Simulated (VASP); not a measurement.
Wanted: the native input for a VASP 6.6.1 run.

- Task: single point
- Functional: r2SCAN
- Potentials or basis: VASP PAW PBE potentials, release 64 (Li_sv, Nb_sv, O)
- Cutoff: 520 eV
- k mesh: 6 × 6 × 6
- Occupations: gaussian, width 0.02 eV
- Spin: no spin polarisation
- Dipole correction: no
- Further INCAR settings: ALGO = Normal; EDIFF = 1e-06; NBANDS = 45

Crystal: LiNbO3.

```
CELL_PARAMETERS angstrom
2.60451 1.50371 4.73865
-2.60451 1.50371 4.73865
0.00000 -3.00742 4.73865
ATOMIC_POSITIONS crystal
Li 0.35668 0.35668 0.35668
Li 0.64332 0.64332 0.64332
Nb 0.14378 0.14378 0.14378
Nb 0.85622 0.85622 0.85622
O 0.56169 0.95604 0.21559
O 0.21559 0.56169 0.95604
O 0.95604 0.21559 0.56169
O 0.43831 0.04396 0.78441
O 0.78441 0.43831 0.04396
O 0.04396 0.78441 0.43831
```

The input as run:

POSCAR

```
LiNbO3
1.0
    2.6045051349      1.5037117407      4.7386527256
   -2.6045051349      1.5037117407      4.7386527256
    0.0000000000     -3.0074234814      4.7386527256
Li Nb O
2 2 6
Direct
    0.3566782546      0.3566782546      0.3566782546
    0.6433217454      0.6433217454      0.6433217454
    0.1437774302      0.1437774302      0.1437774302
    0.8562225698      0.8562225698      0.8562225698
    0.5616877572      0.9560357513      0.2155917224
    0.2155917224      0.5616877572      0.9560357513
    0.9560357513      0.2155917224      0.5616877572
    0.4383122428      0.0439642487      0.7844082776
    0.7844082776      0.4383122428      0.0439642487
    0.0439642487      0.7844082776      0.4383122428
```

INCAR.step1

```
SYSTEM = LiNbO3
ALGO = Normal
EDIFF = 1E-4
ENCUT = 520
GGA = PE
ISMEAR = 0
LASPH = .True.
LCHARG = .False.
LREAL = .False.
LWAVE = .True.
NBANDS = 45
NELM = 60
PREC = Accurate
SIGMA = 0.02
```

INCAR.step2

```
SYSTEM = LiNbO3
ALGO = Normal
EDIFF = 1E-6
ENCUT = 520
ISIF = 2
ISMEAR = 0
ISTART = 1
LASPH = .True.
LCHARG = .True.
LELF = .True.
LMIXTAU = .True.
LREAL = .False.
LVHAR = .True.
LWAVE = .False.
METAGGA = R2SCAN
NBANDS = 45
NELM = 60
PREC = Accurate
SIGMA = 0.02
```

KPOINTS

```
k-points
0
Gamma
  6 6 6
  0 0 0
```

Potentials or basis: VASP PAW PBE potentials, release 64 (Li_sv, Nb_sv, O).

Launch:

```bash
$ cat potpaw_PBE.64/Li_sv/POTCAR potpaw_PBE.64/Nb_sv/POTCAR potpaw_PBE.64/O/POTCAR > POTCAR
$ cp INCAR.step1 INCAR
$ mpirun -np 1 vasp_std > vasp.out
$ cp INCAR.step2 INCAR
$ mpirun -np 1 vasp_std > vasp.out
```

Results of the run:

- Largest force: 0.049 eV/Å
- Band gap on the k mesh: 4.42 eV

Caveat: the PAW data sets were made with another functional, which shifts forces and pressure a little.

It took 15 min on 1 thread of Intel(R) Xeon(R) Platinum 8259CL CPU @ 2.50GHz (Skylake/Cascade Lake) (shared host), peak memory 0.38 GiB.
